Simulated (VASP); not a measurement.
Runs of VASP 6.6.1 on Si. It takes space group Fd-3m (No. 227, cubic). The conventional cell has a = 5.444 Å, b = 5.444 Å, c = 5.444 Å, α = 90.00°, β = 90.00°, γ = 90.00°. Si (site symmetry -43m) has 4 Si at 2.36 Å within 3.1 Å. 

| level | k mesh | cutoff (eV) | smearing | grid for exact exchange (PRECFOCK) | share of exact exchange | screening parameter | gap on the mesh (eV) | pressure (GPa) |
| --- | --- | --- | --- | --- | --- | --- | --- | --- |
| PBE-based screened hybrid with 50 % exact exchange | 4 × 4 × 4 | 400 | gaussian 0.01 eV | Normal | 0.5 | 0.3 1/Å | (c) | (a) |
| r2SCAN | 3 × 3 × 3 | 550 | gaussian 0.01 eV | - | - | - | 0.90 | 1.7 |
| r2SCAN | 2 × 2 × 2 | 550 | gaussian 0.01 eV | - | - | - | (b) | 7.4 |
| r2SCAN | 6 × 6 × 6 | 550 | methfessel-paxton 0.001 eV | - | - | - | 0.93 | -0.2 |
| HSE06 | 4 × 4 × 4 | 400 | gaussian 0.01 eV | Normal | 0.25 | 0.2079 1/Å | 1.34 | 0.0 |
| r2SCAN | 4 × 4 × 4 | 550 | gaussian 0.01 eV | - | - | - | 0.92 | 0.4 |

Alike in all rows: task single point; potentials or basis VASP PAW PBE potentials, release 64 (Si); no spin polarisation; cell as given.

Estimate the missing entries.

(a) -1.3; (b) 0.81; (c) 1.68.

Caveats: some runs use coarse meshes; the PAW data sets were made with another functional, which shifts forces and pressure a little; an odd mesh through Γ misses points on the zone boundary, where band edges can lie (at least some runs).

Time and hardware: 6 timed runs behind this (inputs of 2 atoms) took 12 to 92 s of wall time each (median 37 s), on one MPI rank of AMD EPYC (Zen 3) or Intel Xeon 8481C. Among them: r2SCAN single point (4 runs), 12 to 61 s each; HSE06 single point, 54 s. Launch command: `mpirun -np 1 vasp_std > vasp.out`. This isn't a like-for-like benchmark. The hosts were shared with other jobs.
